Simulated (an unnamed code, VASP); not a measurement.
One calculation of BaTiO3, two programs

```xyz
5
Lattice="4.0060 0.0401 0.0401 0.0401 4.0060 0.0401 0.0401 0.0401 4.0060" Properties=species:S:1:pos:R:3 pbc="T T T"
Ba    2.0431    2.0431    2.0431
Ti    0.0000    0.0000    0.0000
O     2.0030    0.0200    0.0200
O     0.0200    2.0030    0.0200
O     0.0200    0.0200    2.0030
```

Alike in both runs: task single point; functional PBEsol; k mesh 6 × 6 × 6; occupations gaussian, width 0.05 eV; no spin polarisation.

|  | VASP | unnamed code |
| --- | --- | --- |
| version | VASP 6.6.1 | unnamed code |
| potentials or method | VASP PAW PBE potentials, release 64 (Ba_sv, Ti_sv, O_h), cutoff 1340 eV | plane waves, PAW |
| valence electrons in the cell | 40 | 40 |

```csv
,VASP,unnamed code,unnamed code less VASP
pressure (GPa),-2.8,-4.5,-1.66
"traceless stress, the component that is largest in VASP (GPa)",-2.45,-2.37,+0.077
```

VASP's potentials were made for PBE, not for PBEsol. The functional is the same, so the differences come from potentials, cutoffs and numerics.

Spin-orbit coupling is off throughout.
